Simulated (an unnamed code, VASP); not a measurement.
## BAs in VASP and in the unnamed code

File INCAR:

```
ALGO = Normal ; DIPOL = 0.5 0.5 0.500
EDIFF = 1E-6 ; ENCUT = 420
GGA = PE ; GGA_COMPAT = False
IDIPOL = 3 ; ISIF = 2
ISMEAR = 0 ; LASPH = True
LCHARG = False ; LDIPOL = True
LREAL = False ; LWAVE = False
NBANDS = 36 ; NELM = 120
NELMDL = -8 ; PREC = Accurate
SIGMA = 0.03
```

KPOINTS

```
k-points
0
Gamma
  8 6 1
```

The input POSCAR:

```
BAs
1.0
    3.4005398741      0.0000000000      0.0000000000
    0.0000000000      4.8090896753      0.0000000000
    0.0000000000      0.0000000000     30.8424488528
B As
6 6
Direct
    0.0000000000      0.0483465521      0.3746388875
    0.5000000000      0.4873596583      0.4167324264
    1.0000000000     -0.0116551845      0.4728907377
    0.5000000000      0.4883384006      0.5271091985
    1.0000000000     -0.0126632668      0.5832677303
    0.5000000000      0.5483099286      0.6253620978
    0.5000000000      0.2558408445      0.3566513169
    0.0000000000      0.7325383908      0.4172228246
    0.5000000000      0.2376351527      0.4719669482
    0.0000000000      0.7376290712      0.5280319998
    0.5000000000      0.2325151156      0.5827769441
    1.0000000000      0.7558053369      0.6433486831
```

Input for the unnamed code:

```yaml
crystal:
  lattice:
    - [3.4005398741, 0.0, 0.0]
    - [0.0, 4.8090896753, 0.0]
    - [0.0, 0.0, 30.8424488528]
  atoms:
    - { symbol: B, position: [0.0, 0.0483465521, 0.3746388875] }
    - { symbol: As, position: [0.5, 0.2558408445, 0.3566513169] }
    - { symbol: B, position: [0.5, 0.4873596583, 0.4167324264] }
    - { symbol: As, position: [0.0, 0.7325383908, 0.4172228246] }
    - { symbol: B, position: [1.0, -0.0116551845, 0.4728907377] }
    - { symbol: As, position: [0.5, 0.2376351527, 0.4719669482] }
    - { symbol: B, position: [0.5, 0.4883384006, 0.5271091985] }
    - { symbol: As, position: [0.0, 0.7376290712, 0.5280319998] }
    - { symbol: B, position: [1.0, -0.0126632668, 0.5832677303] }
    - { symbol: As, position: [0.5, 0.2325151156, 0.5827769441] }
    - { symbol: B, position: [0.5, 0.5483099286, 0.6253620978] }
    - { symbol: As, position: [1.0, 0.7558053369, 0.6433486831] }
basis:
  ecutwfc: 420
kpoints:
  mp_grid: { grid: [8, 6, 1] }
hamiltonian:
  xc: pbe
  pseudopotentials: { kind: paw, paw: { folder: soft_1 } }
scf:
  occupations: { method: gaussian, width: 0.03 }
  n_extra_bands: 10
  max_iter: 160
output:
  forces: true
  eigenvalues: true
  write_density: true
  write_potential: true
  elf: true
  volumetric_format: npy
efield:
  axis: 3
  dipole_correction: true
```

Alike in both runs: task single point; functional PBE; k mesh 8 × 6 × 1; occupations gaussian, width 0.03 eV; no spin polarisation.

```csv
,VASP,unnamed code
version,VASP 6.6.1,unnamed code
potentials or method,"VASP PAW PBE potentials, release 64 (B, As), cutoff 420 eV","scalar-relativistic, plane waves, PAW"
valence electrons in the cell,48,108
```

The unnamed code gave:

```
gap on the k mesh at the Fermi level (eV) : 0.42
least direct gap on the mesh (eV)         : 1.59
rms of the force components (eV/Å)        : 0.003
```

Task: Which values does VASP return?

Result: gap on the k mesh at the Fermi level (eV): 0.41; least direct gap on the mesh (eV): 1.57; rms of the force components (eV/Å): 0.017.

With one functional, cell and mesh, what is left measures potentials, basis and numerics. VASP's potentials hold 48 valence electrons a cell and the unnamed code's 108, so a difference there can come from the potentials and not from the codes. The unnamed code's warnings: xc potential rough in thin density.

Cost of the runs:

|  | VASP | unnamed code |
| --- | --- | --- |
| wall time | not given | 7.4 s |
| run on | 1 core | 4 threads |
| processor | virtual AMD Turin | AMD EPYC 9R45 (Zen 5) |
| launch command | `mpirun -np 1 vasp_std > vasp.out` | `dft run input.yaml --threads 4 --pin off --max-ram 10240MiB --backend cpu --events-out ev --progress --plain --runs-dir out` |

Each time is that of a single run on a shared host, so it is rough. A run may also have computed things that aren't shown. The unnamed code was a development build. These times show the scale of the cost.
